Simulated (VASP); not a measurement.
# H2 in VASP: relaxation of the atoms with LDA

Aim: the relaxation of the atoms of H2 with LDA.

Everything below comes from runs of VASP 6.6.1. Logs are shortened: lines on timing, memory, paths and dates and some standing lists are left out, and cuts for length are marked.

### Step 1. The cell of the first run

The cell holds a molecule in a box, 2 atoms: a = 10.000 Å, b = 10.500 Å, c = 11.000 Å, α = 90.00°, β = 90.00°, γ = 90.00°.

### Step 2. Relaxation of the atoms, LDA

File INCAR:

```
ALGO = Normal
EDIFF = 1E-7
EDIFFG = -0.004
ENCUT = 450
GGA_COMPAT = F
IBRION = 2
ISIF = 2
ISMEAR = 0
LASPH = T
LCHARG = F
LREAL = F
LWAVE = F
NELM = 120
NELMDL = -8
NELMIN = 4
NSW = 80
PREC = Accurate
SIGMA = 0.01
```

File KPOINTS:

```
k-points
0
Gamma
  1 1 1
```

File POSCAR:

```
H
1.0
   10.0000000000      0.0000000000      0.0000000000
    0.0000000000     10.5000000000      0.0000000000
    0.0000000000      0.0000000000     11.0000000000
H
2
Direct
    0.5000000000      0.5000000000      0.4663636364
    0.5000000000      0.5000000000      0.5336363636
```

Potentials or basis: VASP PAW LDA potentials, release 64 (H).

Command:

```bash
$ cat potpaw_LDA.64/H/POTCAR > POTCAR
$ mpirun -np 1 vasp_gam > vasp.out
```

OUTCAR:

```text
EDIFF = 1E-7
   EDIFFG = -0.004
   ENCUT = 450
   IBRION = 2
   ISIF = 2
   ISMEAR = 0
   LASPH = T
   LREAL = F
   NELM = 120
   NELMDL = -8
   NELMIN = 4
   NSW = 80
   PREC = Accurate

 ion  position               nearest neighbor table
   1  0.500  0.500  0.466-   2 0.74
   2  0.500  0.500  0.534-   1 0.74

  LATTYP: Found a simple orthorhombic cell.
 ALAT       =    10.0000000000
 B/A-ratio  =     1.0500000000
 C/A-ratio  =     1.1000000000

  Lattice vectors:

 A1 = (  10.0000000000,   0.0000000000,   0.0000000000)
 A2 = (   0.0000000000,  10.5000000000,   0.0000000000)
 A3 = (   0.0000000000,   0.0000000000,  11.0000000000)

Analysis of symmetry for initial positions (statically):
=====================================================================
 Subroutine PRICEL returns:
 Original cell was already a primitive cell.

 Routine SETGRP: Setting up the symmetry group for a
 simple orthorhombic supercell.

 Subroutine GETGRP returns: Found  8 space group operations
 (whereof  8 operations were pure point group operations)
 out of a pool of  8 trial point group operations.

The static configuration has the point symmetry D_2h.

Analysis of symmetry for dynamics (positions and initial velocities):
=====================================================================
 Subroutine PRICEL returns:
 Original cell was already a primitive cell.

 Routine SETGRP: Setting up the symmetry group for a
 simple orthorhombic supercell.

 Subroutine GETGRP returns: Found  8 space group operations
 (whereof  8 operations were pure point group operations)
 out of a pool of  8 trial point group operations.

The dynamic configuration has the point symmetry D_2h.

 Subroutine INISYM returns: Found  8 space group operations
 (whereof  8 operations are pure point group operations),
 and found     1 'primitive' translations

----------------------------------------------------------------------------------------

                                     Primitive cell

  volume of cell :    1155.0000

  direct lattice vectors                    reciprocal lattice vectors
    10.000000000  0.000000000  0.000000000     0.100000000  0.000000000  0.000000000
     0.000000000 10.500000000  0.000000000     0.000000000  0.095238095  0.000000000
     0.000000000  0.000000000 11.000000000     0.000000000  0.000000000  0.090909091

  length of vectors
    10.000000000 10.500000000 11.000000000     0.100000000  0.095238095  0.090909091

  position of ions in fractional coordinates (direct lattice)
     0.500000000  0.500000000  0.466363636
     0.500000000  0.500000000  0.533636364

  ion indices of the primitive-cell ions
   primitive index   ion index
                 1           1
                 2           2

----------------------------------------------------------------------------------------

 KPOINTS: k-points

Automatic generation of k-mesh.
 Grid dimensions read from file:
 generate k-points for:    1    1    1

 Generating k-lattice:

  Cartesian coordinates                     Fractional coordinates (reciprocal lattice)
     0.100000000  0.000000000  0.000000000     1.000000000  0.000000000  0.000000000
     0.000000000  0.095238095  0.000000000     0.000000000  1.000000000  0.000000000
     0.000000000  0.000000000  0.090909091     0.000000000  0.000000000  1.000000000

  Length of vectors
     0.100000000  0.095238095  0.090909091

  Shift w.r.t. Gamma in fractional coordinates (k-lattice)
     0.000000000  0.000000000  0.000000000

 Subroutine IBZKPT returns following result:
 ===========================================

 Found      1 irreducible k-points:

 Following reciprocal coordinates:
            Coordinates               Weight
  0.000000  0.000000  0.000000      1.000000
   k-points           NKPTS =      1   k-points in BZ     NKDIM =      1   number of bands    NBANDS=      5
   number of dos      NEDOS =    301   number of ions     NIONS =      2
   total plane-waves  NPLWV = 448000
   dimension x,y,z NGX =    70 NGY =   80 NGZ =   80
   dimension x,y,z NGXF=   140 NGYF=  160 NGZF=  160
   ions per type =               2
   NGX,Y,Z   is equivalent  to a cutoff of  11.64, 12.67, 12.09 a.u.
   NGXF,Y,Z  is equivalent  to a cutoff of  23.27, 25.33, 24.18 a.u.
 SYSTEM =  unknown system
   PREC   = accura    normal or accurate (medium, high low for compatibility)
   ISTART =      0    job   : 0-new  1-cont  2-samecut
   ICHARG =      2    charge: 1-file 2-atom 10-const
   ISPIN  =      1    spin polarized calculation?
   LNONCOLLINEAR =      F non collinear calculations
   LSORBIT =      F    spin-orbit coupling
   LASPH  =      T    aspherical Exc in radial PAW
   ENCUT  =  450.0 eV  33.07 Ry    5.75 a.u.  17.30 18.16 19.03*2*pi/ulx,y,z
   NELM   =    120;   NELMIN=  4; NELMDL= -8     # of ELM steps
   EDIFF  = 0.1E-06   stopping-criterion for ELM
   LREAL  =      F    real-space projection
   EDIFFG = -.4E-02   stopping-criterion for IOM
   NSW    =     80    number of steps for IOM
   IBRION =      2    ionic relax: 0-MD 1-quasi-New 2-CG
   NFREE  =      1    steps in history (QN), initial steepest desc. (CG)
   ISIF   =      2    stress and relaxation
   ISYM   =      2    0-nonsym 1-usesym 2-fastsym
   POTIM  = 0.5000    time-step for ionic-motion
   TEBEG  =    0.0;   TEEND  =   0.0 temperature during run
   PSTRESS=    0.0 pullay stress
   NELECT =       2.0000    total number of electrons
   NUPDOWN=      -1.0000    fix difference up-down
   EMIN   =  10.00;   EMAX   =-10.00  energy-range for DOS
   EFERMI =   0.00;   METHOD = LEGACY
   ISMEAR =     0;   SIGMA  =   0.01  broadening in eV -4-tet -1-fermi 0-gaus
   EFERMI_NEDOS =   21; number of points for ismear=-14 and -15
   IALGO  =     38    algorithm
   IMIX   =      4    mixing-type and parameters
     AMIX     =   0.40;   BMIX     =  1.00
     AMIX_MAG =   1.60;   BMIX_MAG =  1.00
  volume/ion in A,a.u.               =     577.50      3897.16
  Fermi-wavevector in a.u.,A,eV,Ry     =   0.196588  0.371498  0.525823  0.038647
  Thomas-Fermi vector in A             =   0.945437
   LORBIT       =      0    0 simple, 1 ext, 2 COOP (PROOUT), +10 PAW based schemes
   GGA     = CA    functional components
   LHFCALC =     F    Hartree Fock is set to
   AEXX    =    0.0000 exact exchange contribution
   IVDW    =     0    specifies the selected vdW correction
   LEPSILON=     F    determine dielectric tensor
   LRPA    =     F    only Hartree local field effects (RPA)
 conjugate gradient relaxation of ions
 non-spin polarized calculation
 Gauss-broadening in eV      SIGMA  =   0.01
  energy-cutoff  :      450.00
  volume of cell :     1155.00
 maximum number of plane-waves:     12503
 NGX is ok and might be reduce to    70

--------------------------------------- Ionic step        1  -------------------------------------------

 number of electron       2.0000001 magnetization

 Free energy of the ion-electron system (eV)
  ---------------------------------------------------
  ext. energy  EPLUGINS =         0.00000000
  ---------------------------------------------------
  free energy    TOTEN  =        -6.68208381 eV

  energy without entropy =       -6.68208381  energy(sigma->0) =       -6.68208381

------------------------ aborting loop because EDIFF is reached ----------------------------------------

  FORCE on cell =-STRESS in cart. coord.  units (eV):
  Direction    XX          YY          ZZ          XY          YZ          ZX
  --------------------------------------------------------------------------------------
  -------------------------------------------------------------------------------------
  Total       -0.0665003     -0.0660279      0.5906310      0.0000000      0.0000000      0.0000000
  in kB       -0.0922470     -0.0915916      0.8193035      0.0000000      0.0000000      0.0000000
  external PRESSURE =       0.2118217 kB  Pullay stress =       0.0000000 kB
[... 23 lines left out ...]
--------------------------------------- Ionic step        2  -------------------------------------------

 number of electron       2.0000000 magnetization

 E-fermi :  -9.7825     XC(G=0):  -0.3300

 val. band max:       -9.8465141889   @ k =   0.0000   0.0000   0.0000
 cond. band min:      -0.1256673122   @ k =   0.0000   0.0000   0.0000
 fundamental gap:      9.7208468767
 Fermi energy:        -9.7824855098

 k-point     1 :       0.0000    0.0000    0.0000
  band No.  band energies     occupation
      1      -9.8465      2.00000
      2      -0.1257      0.00000
      3       0.0783      0.00000
      4       0.8833      0.00000
      5       0.9752      0.00000
[... 63 lines left out ...]
  FREE ENERGIE OF THE ION-ELECTRON SYSTEM (eV)
  ---------------------------------------------------
  free  energy   TOTEN  =        -6.6936931108 eV

  energy  without entropy=       -6.6936931108  energy(sigma->0) =       -6.69369311

[... ionic steps 4 to 12 ...]

--------------------------------------- Ionic step       13  -------------------------------------------

 number of electron       2.0000001 magnetization

------------------------ aborting loop because EDIFF is reached ----------------------------------------
[... 67 lines left out ...]
--------------------------------------- Ionic step       15  -------------------------------------------

 number of electron       2.0000001 magnetization

 Free energy of the ion-electron system (eV)
  ---------------------------------------------------
  ext. energy  EPLUGINS =         0.00000000
  ---------------------------------------------------
  free energy    TOTEN  =        -6.69369349 eV

  energy without entropy =       -6.69369349  energy(sigma->0) =       -6.69369349

 E-fermi : -10.0539     XC(G=0):  -0.3119

 val. band max:      -10.1196822563   @ k =   0.0000   0.0000   0.0000
 cond. band min:      -0.1164034068   @ k =   0.0000   0.0000   0.0000
 fundamental gap:     10.0032788494
 Fermi energy:       -10.0538528791

 k-point     1 :       0.0000    0.0000    0.0000
  band No.  band energies     occupation
      1     -10.1197      2.00000
      2      -0.1164      0.00000
      3       0.2936      0.00000
      4       0.9125      0.00000
      5       1.0064      0.00000
[... 27 lines left out ...]
  FREE ENERGIE OF THE ION-ELECTRON SYSTEM (eV)
  ---------------------------------------------------
  free  energy   TOTEN  =        -6.6936934940 eV

  energy  without entropy=       -6.6936934940  energy(sigma->0) =       -6.69369349

 reached required accuracy - stopping structural energy minimisation
```

Run time: 74 s. Hardware: 1 thread of Intel Xeon 8481C, shared host; peak memory 0.56 GiB.

Results:

- Free energy: -6.6937 eV
- Energy gained by relaxing: 5.8 meV/atom
- Ionic steps: 15
- Gap between the frontier levels: 10.00 eV

Forces on the atoms (eV/Å):
```
H    0.000  0.000 -0.003
H    0.000  0.000  0.003
```

The path:
```
step  energy change (eV)  largest force (eV/Å)  pressure (GPa)
   1              0.0000                0.9116            0.02
   2              0.0423                1.6397           -0.07
   3             -0.0116                0.0056           -0.01
   4             -0.0116                0.0113           -0.01
   5             -0.0116                0.0109           -0.01
   6             -0.0116                0.0098           -0.01
   7             -0.0116                0.0098           -0.01
   8             -0.0116                0.0098           -0.01
   9             -0.0116                0.0097           -0.01
  10             -0.0116                0.0096           -0.01
  11             -0.0116                0.0094           -0.01
  12             -0.0116                0.0090           -0.01
  13             -0.0116                0.0081           -0.01
  14             -0.0116                0.0064           -0.01
  15             -0.0116                0.0030           -0.01
```

Final structure:
```
H
1.0
    10.00000    0.00000    0.00000
     0.00000   10.50000    0.00000
     0.00000    0.00000   11.00000
H
2
Cartesian
  5.0000 5.2500 5.1169
  5.0000 5.2500 5.8831
```

Levels at points of the mesh, in eV from the valence-band top:
```
           k point  band 1  band 2  band 3  band 4  band 5
(0.00, 0.00, 0.00)    0.00   10.00   10.41   11.03   11.13
```
